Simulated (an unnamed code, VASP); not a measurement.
# HC20: VASP beside the unnamed code

```
C H
1.0
     4.92920    0.00000    0.00000
     0.00000    6.80541    0.00000
     0.00000    0.00000   22.23466
C H
20 1
Direct
  0.31229 0.25001 0.17990
  0.81229 0.25001 0.17990
  0.06226 0.25001 0.21191
  0.56226 0.25001 0.21191
  0.18720 0.74999 0.22791
  0.68720 0.74999 0.22791
  0.43717 0.74999 0.25992
  0.93717 0.74999 0.25992
  0.06211 0.25001 0.27592
  0.56211 0.25001 0.27592
  0.31204 0.25001 0.30710
  0.81204 0.25001 0.30710
  0.43711 0.74999 0.33093
  0.93711 0.74999 0.33093
  0.18666 0.74999 0.35655
  0.68666 0.74999 0.35655
  0.31195 0.25001 0.37405
  0.81195 0.25001 0.37405
  0.06217 0.25002 0.40183
  0.56217 0.25002 0.40183
  0.39550 0.41668 0.55025
```

Alike in both runs: task single point; functional PBE; dispersion D3(BJ); k mesh 6 × 4 × 1; occupations gaussian, width 0.1 eV; no spin polarisation.

```csv
,VASP,unnamed code
version,VASP 6.6.1,unnamed code
potentials or method,"VASP PAW PBE potentials, release 64 (C, H)","scalar-relativistic, plane waves, PAW"
plane-wave cutoff (eV),520,420
valence electrons in the cell,81,81
```

The unnamed code gave:

* gap on the k mesh at the Fermi level (eV): none
* rms of the force components (eV/Å): 1.109

Question: Estimate VASP's values.

Answer: gap on the k mesh at the Fermi level (eV): none; rms of the force components (eV/Å): 1.101.

Atom by atom the forces differ by 0.013 eV/Å (rms over components). A gap of «none» marks a metal or a gap that the smearing closes. The unnamed code's warnings: vacuum below fermi.

How long it took:

|  | VASP | unnamed code |
| --- | --- | --- |
| wall time | not given | 47 s |
| run on | 1 core | 4 threads |
| processor | Intel Xeon Platinum 8488C (Sapphire Rapids) | Arm Neoverse N1 |
| launch command | `mpirun -np 1 vasp_std > vasp.out` | `dft run input.yaml --threads 4 --pin off --max-ram 12288MiB --backend cpu --events-out ev --progress --plain --runs-dir out` |

Each run was timed once on a shared host, so it is rough. A run may also have computed things that aren't shown. The unnamed code was a development build.
